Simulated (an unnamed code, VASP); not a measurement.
**One calculation of Mo, two programs**

```xyz
1
Lattice="0.0000 1.9680 1.9680 1.9680 0.0000 1.9680 1.9680 1.9680 0.0000" Properties=species:S:1:pos:R:3 pbc="T T T"
Mo    0.0000    0.0000    0.0000
```

Alike in both runs: functional LDA; k mesh 14 × 14 × 14; occupations fermi-dirac, width 0.1 eV; no spin polarisation.

The unnamed code relaxed the structure, and its values are those at the end. VASP's run is a single point on that final structure, the one shown.

|  | VASP | unnamed code |
| --- | --- | --- |
| version | VASP 6.6.1 | unnamed code |
| potentials or method | VASP PAW LDA potentials, release 64 (Mo_sv), cutoff 520 eV | plane waves (420 eV) with PAW, scalar-relativistic |
| valence electrons in the cell | 14 | 14 |

```tsv
	VASP	unnamed code	unnamed code less VASP
pressure (GPa)	1.1	0.0	-1.09
```

LDA's correlation is that of Perdew and Zunger in VASP and of Perdew and Wang (1992) in the unnamed code.

Cost of the runs:

|  | unnamed code | VASP |
| --- | --- | --- |
| wall time | 3.1 s | not given |
| run on | 2 threads | 1 core |
| processor | Arm Neoverse V1 | AMD EPYC 7R13 |
| launch command | not recorded | `mpirun -np 1 vasp_std > vasp.out` |

Each run was timed once on a host shared with other jobs, which can slow it. The unnamed code's time covers its whole relaxation, of 5 steps. The unnamed code was a development build. These times show the scale of the cost.
